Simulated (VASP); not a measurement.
# Zn (P6_3/mmc) in VASP: single point with PBE

Aim: the single point of Zn with PBE.

All numbers are computed with VASP 6.6.1; they aren't measurements. Logs are shortened: lines on timing, memory, paths and dates and some standing lists are left out, and cuts for length are marked.

### 1 The cell of the first run

It takes space group P6_3/mmc (No. 194, hexagonal). The conventional cell has a = 2.744 Å, b = 2.744 Å, c = 4.555 Å, α = 90.00°, β = 90.00°, γ = 120.00°. Zn (site symmetry -6m2) has 12 Zn at 2.74 to 2.77 Å within 3.6 Å.

### 2 Single point, PBE

INCAR reads:

```
SYSTEM = Zn
PREC     = Accurate       ! precision mode
ENCUT    = 500            ! plane-wave cutoff, eV
EDIFF    = 1E-6           ! SCF threshold, eV
ISMEAR   = 0              ! smearing method
SIGMA    = 0.05           ! smearing width, eV
LREAL    = .False.        ! projectors in reciprocal space
LASPH    = .True.         ! aspherical terms in the spheres
NELM     = 120            ! most SCF steps
ALGO     = Normal         ! electronic algorithm
ISIF     = 2              ! what is computed and relaxed
LWAVE    = .False.        ! write WAVECAR
LCHARG   = .True.         ! write CHGCAR
GGA      = PE             ! functional
LELF     = .True.         ! ELF
LVHAR    = .True.       
NBANDS   = 19             ! bands
GGA_COMPAT= .False.
```

KPOINTS reads:

```
Automatic mesh
0
Gamma
  8 8 4
  0 0 0
```

POSCAR reads:

```
Zn
1.0
    2.7440524897      0.0000000000      0.0000000000
   -1.3720262449      2.3764191654      0.0000000000
    0.0000000000      0.0000000000      4.5549265769
Zn
2
Direct
    0.3333333333      0.6666666667      0.7500000000
    0.6666666667      0.3333333333      0.2500000000
```

Potentials or basis: VASP PAW PBE potentials, release 64 (Zn).

Started as:

```bash
> cat potpaw_PBE.64/Zn/POTCAR > POTCAR
> mpirun -np 1 vasp_std > vasp.out
```

OUTCAR:

```text
SYSTEM = Zn
   PREC = Accurate
   ENCUT = 500
   EDIFF = 1E-6
   ISMEAR = 0
   LREAL = .False.
   LASPH = .True.
   NELM = 120
   ISIF = 2
   GGA = PE

 ion  position               nearest neighbor table
   1  0.333  0.667  0.750-   2 2.77   2 2.77   2 2.77   2 2.77   2 2.77   2 2.77
   2  0.667  0.333  0.250-   1 2.77   1 2.77   1 2.77   1 2.77   1 2.77   1 2.77

  LATTYP: Found a hexagonal cell.
 ALAT       =     2.7440524897
 C/A-ratio  =     1.6599269125

  Lattice vectors:

 A1 = (   2.7440524897,   0.0000000000,   0.0000000000)
 A2 = (  -1.3720262449,   2.3764191654,   0.0000000000)
 A3 = (   0.0000000000,   0.0000000000,   4.5549265769)

Analysis of symmetry for initial positions (statically):
=====================================================================
 Subroutine PRICEL returns:
 Original cell was already a primitive cell.

 Routine SETGRP: Setting up the symmetry group for a
 hexagonal supercell.

 Subroutine GETGRP returns: Found 24 space group operations
 (whereof 12 operations were pure point group operations)
 out of a pool of 24 trial point group operations.

The static configuration has the point symmetry D_3d.
 The point group associated with its full space group is D_6h.

Analysis of symmetry for dynamics (positions and initial velocities):
=====================================================================
 Subroutine PRICEL returns:
 Original cell was already a primitive cell.

 Routine SETGRP: Setting up the symmetry group for a
 hexagonal supercell.

 Subroutine GETGRP returns: Found 24 space group operations
 (whereof 12 operations were pure point group operations)
 out of a pool of 24 trial point group operations.

The dynamic configuration has the point symmetry D_3d.
 The point group associated with its full space group is D_6h.

 Subroutine INISYM returns: Found 24 space group operations
 (whereof 12 operations are pure point group operations),
 and found     1 'primitive' translations

----------------------------------------------------------------------------------------

                                     Primitive cell

  volume of cell :      29.7028

  direct lattice vectors                    reciprocal lattice vectors
     2.744052490  0.000000000  0.000000000     0.364424516  0.210400592  0.000000000
    -1.372026245  2.376419165  0.000000000     0.000000000  0.420801185  0.000000000
     0.000000000  0.000000000  4.554926577     0.000000000  0.000000000  0.219542507

  length of vectors
     2.744052490  2.744052490  4.554926577     0.420801185  0.420801185  0.219542507

  position of ions in fractional coordinates (direct lattice)
[... 79 lines left out ...]
   EDIFF  = 0.1E-05   stopping-criterion for ELM
   LREAL  =      F    real-space projection
   EDIFFG = 0.1E-04   stopping-criterion for IOM
   NSW    =      0    number of steps for IOM
   IBRION =     -1    ionic relax: 0-MD 1-quasi-New 2-CG
   NFREE  =      0    steps in history (QN), initial steepest desc. (CG)
   ISIF   =      2    stress and relaxation
   ISYM   =      2    0-nonsym 1-usesym 2-fastsym
   POTIM  = 0.5000    time-step for ionic-motion
   TEBEG  =    0.0;   TEEND  =   0.0 temperature during run
   PSTRESS=    0.0 pullay stress
   NELECT =      24.0000    total number of electrons
   NUPDOWN=      -1.0000    fix difference up-down
   EMIN   =  10.00;   EMAX   =-10.00  energy-range for DOS
   EFERMI =   0.00;   METHOD = LEGACY
   ISMEAR =     0;   SIGMA  =   0.05  broadening in eV -4-tet -1-fermi 0-gaus
   EFERMI_NEDOS =   21; number of points for ismear=-14 and -15
   IALGO  =     38    algorithm
   IMIX   =      4    mixing-type and parameters
     AMIX     =   0.40;   BMIX     =  1.00
     AMIX_MAG =   1.60;   BMIX_MAG =  1.00
  volume/ion in A,a.u.               =      14.85       100.22
  Fermi-wavevector in a.u.,A,eV,Ry     =   1.524800  2.881455 31.633762  2.325016
  Thomas-Fermi vector in A             =   2.633058
   LORBIT       =      0    0 simple, 1 ext, 2 COOP (PROOUT), +10 PAW based schemes
   GGA     = PE    functional components
   LHFCALC =     F    Hartree Fock is set to
   AEXX    =    0.0000 exact exchange contribution
   IVDW    =     0    specifies the selected vdW correction
   LEPSILON=     F    determine dielectric tensor
   LRPA    =     F    only Hartree local field effects (RPA)
 non-spin polarized calculation
 Gauss-broadening in eV      SIGMA  =   0.05
  energy-cutoff  :      500.00
  volume of cell :       29.70
 maximum number of plane-waves:       768
 NGX is ok and might be reduce to    20

 number of electron      24.0000000 magnetization

 Free energy of the ion-electron system (eV)
  ---------------------------------------------------
  ext. energy  EPLUGINS =         0.00000000
  ---------------------------------------------------
  free energy    TOTEN  =        -2.23500182 eV

  energy without entropy =       -2.23458775  energy(sigma->0) =       -2.23479478

 E-fermi :   3.1408     XC(G=0): -11.6919

 val. band max:        3.1065886795   @ k =   0.5000   0.0000   0.5000
 cond. band min:       3.7389031554   @ k =   0.3750   0.1250   0.2500
 fundamental gap:      0.6323144759
 Fermi energy:         3.1407921971

 k-point     1 :       0.0000    0.0000    0.0000
  band No.  band energies     occupation
      1      -7.2923      2.00000
      2      -5.2446      2.00000
      3      -4.4943      2.00000
      4      -4.4188      2.00000
      5      -4.4188      2.00000
      6      -4.3338      2.00000
[... 505 lines left out ...]
      6      -4.1280      2.00000
[... 11 lines left out ...]
     18      14.7420      0.00000
     19      17.7761      0.00000

 [... further k-points ...]

------------------------ aborting loop because EDIFF is reached ----------------------------------------

  FORCE on cell =-STRESS in cart. coord.  units (eV):
  Direction    XX          YY          ZZ          XY          YZ          ZX
  --------------------------------------------------------------------------------------
  -------------------------------------------------------------------------------------
  Total        0.0513588      0.0513588      0.0806187     -0.0000000      0.0000000      0.0000000
  in kB        2.7703090      2.7703090      4.3485991     -0.0000000      0.0000000      0.0000000
  external PRESSURE =       3.2964057 kB  Pullay stress =       0.0000000 kB

 VOLUME and BASIS-vectors are now :
 -----------------------------------------------------------------------------
  energy-cutoff  :      500.00
  volume of cell :       29.70
      direct lattice vectors                 reciprocal lattice vectors
     2.744052490  0.000000000  0.000000000     0.364424516  0.210400592  0.000000000
    -1.372026245  2.376419165  0.000000000     0.000000000  0.420801185  0.000000000
     0.000000000  0.000000000  4.554926577     0.000000000  0.000000000  0.219542507

 POSITION                                       TOTAL-FORCE (eV/Angst)
 -----------------------------------------------------------------------------------
     -0.00000      1.58428      3.41619        -0.000000      0.000000      0.000000
      1.37203      0.79214      1.13873         0.000000     -0.000000      0.000000
 -----------------------------------------------------------------------------------
    total drift:                               -0.000000      0.000000      0.000000

  FREE ENERGIE OF THE ION-ELECTRON SYSTEM (eV)
  ---------------------------------------------------
  free  energy   TOTEN  =        -2.2350018193 eV

  energy  without entropy=       -2.2345877459  energy(sigma->0) =       -2.23479478
```

OSZICAR:

```text
N       E                     dE             d eps       ncg     rms          rms(c)
DAV:   1     0.111169252698E+03    0.11117E+03   -0.12098E+04  1188   0.196E+03
DAV:   2     0.260860774113E+01   -0.10856E+03   -0.10521E+03  1146   0.292E+02
DAV:   3    -0.242112840682E+01   -0.50297E+01   -0.50086E+01  1268   0.694E+01
DAV:   4    -0.245055584242E+01   -0.29427E-01   -0.29419E-01  1268   0.544E+00
DAV:   5    -0.245059312982E+01   -0.37287E-04   -0.37287E-04  1250   0.174E-01    0.413E+00
DAV:   6    -0.224903593953E+01    0.20156E+00   -0.78095E-01  1263   0.187E+01    0.313E+00
DAV:   7    -0.223960834860E+01    0.94276E-02   -0.26310E-02  1361   0.270E+00    0.160E+00
DAV:   8    -0.223499686997E+01    0.46115E-02   -0.15542E-03  1571   0.584E-01    0.445E-02
DAV:   9    -0.223499890761E+01   -0.20376E-05   -0.17842E-04  1587   0.167E-01    0.358E-02
DAV:  10    -0.223500206436E+01   -0.31568E-05   -0.17493E-05  1191   0.439E-02    0.346E-03
DAV:  11    -0.223500181929E+01    0.24507E-06   -0.10605E-07   721   0.621E-03
   1 F= -.22350018E+01 E0= -.22347948E+01  d E =-.414073E-03
```

stdout:

```text
POSCAR found type information on POSCAR Zn
 POSCAR found :  1 types and       2 ions
 scaLAPACK will be used
 LDA part: xc-table for (Slater+PW92), standard interpolation
 POSCAR, INCAR and KPOINTS ok, starting setup
 FFT: planning ... GRIDC
 FFT: planning ... GRID_SOFT
 FFT: planning ... GRID
 WAVECAR not read
 entering main loop
```

Run time: 11 s. Hardware: 1 thread of Intel Xeon 8481C, shared host; peak memory 0.14 GiB.

What came out:

```yaml
Free_energy: -2.2350 eV
Pressure: 0.3 GPa
Band_gap_on_the_k_mesh: zero (bands 12 and 13 overlap by 3.38 eV)
```

The gap in the log of VASP goes by the Fermi energy; the results here count the filled bands.